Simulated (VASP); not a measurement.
Input of a VASP 6.6.1 run:

File INCAR:

```
SYSTEM = K12Be4F19
PREC = Accurate
ENCUT = 520
EDIFF = 1E-6
ISMEAR = -1
SIGMA = 0.05
LREAL = Auto
LASPH = .True.
NELM = 120
ALGO = Normal
ISIF = 2
LWAVE = .False.
LCHARG = .False.
GGA = PS
NBANDS = 148
NELECT = 248.0
GGA_COMPAT = .False.
```

Contents of KPOINTS:

```
regular mesh
0
Gamma
  1 1 1
  0 0 0
```

POSCAR

```
K12Be4F19
1.0
    7.1459640000      0.0000000000      0.0000000000
    0.0000000000      7.1459640000      0.0000000000
    0.0000000000      0.0000000000     10.8029430000
K Be F
12 4 19
Direct
    0.7630041237      0.2151844034      0.0307786499
    0.2023100032      0.3219719551     -0.0495790823
    0.8620390475      0.3585940259      0.4964758214
    0.3183755194      0.2013584171      0.4959944711
   -0.0224322429     -0.0113910454      0.7608019407
   -0.0556957746     -0.0235517559      0.2581241056
    0.1665695489      0.7351422425      0.5217652264
    0.6417608597      0.8278519175      0.5643091887
    0.2907935165      0.7830574014     -0.0228178562
    0.8034885146      0.6941540707     -0.0209109684
    0.5845397486      0.4256808459      0.2644557136
    0.4483789731      0.4283956650      0.7047061157
    0.0196754420      0.5126250286      0.2483489916
    0.4263665476     -0.0469355849      0.2255403921
    0.5103580147      0.0384412796      0.7611074130
   -0.0060453705      0.5094344164      0.7408906999
    0.1907090492      0.4742257308      0.3190334338
    0.5593646987      0.8579808127      0.1370552450
    0.5614637857      0.0605376685      0.3434064218
    0.2717897823      0.8427554351      0.2669087488
   -0.0144277245      0.0288974308      0.5246625850
    0.0435910396     -0.0297790473      0.0204944153
    0.0470335423      0.5826365764      0.1159036015
    0.9010680714      0.3180816472      0.2260217424
    0.9024674628      0.6466727232      0.3369729897
    0.6226031925      0.8739058859      0.8101773748
    0.1016937673      0.3541999372      0.6776486741
    0.1239021075      0.6457631189      0.8123434512
    0.9046785010      0.4019751569      0.8547022788
    0.5193141191      0.4902487614      0.0391189697
    0.5444471873      0.4996946528      0.5020576337
    0.6248282247      0.1292058006      0.6572005425
    0.3301304065      0.9580232982      0.6902563496
    0.8922938879      0.6335744205      0.6455740811
    0.5155917382      0.1891137431      0.8593213905
```

Potentials or basis: VASP PAW PBE potentials, release 64 (K_sv, Be, F).

The run is started by

```console
$ cat potpaw_PBE.64/K_sv/POTCAR potpaw_PBE.64/Be/POTCAR potpaw_PBE.64/F/POTCAR > POTCAR
$ mpirun -np 1 vasp_gam > vasp.out
```

(1) What does it give for the largest force?

Results:

(1) 3.543 eV/Å.

Caveat: the k points lie up to 0.88 Å⁻¹ apart, too coarse for converged energies, forces and pressures; the cell carries a net charge on a neutralising background, which shifts energy and pressure; the PAW data sets were made with another functional, which shifts forces and pressure a little.

Run time: the PBEsol single point behind this (35 atoms in its input) took 96 s of wall time on one MPI rank of Intel Xeon 8481C. The host was shared, so the time is rough.
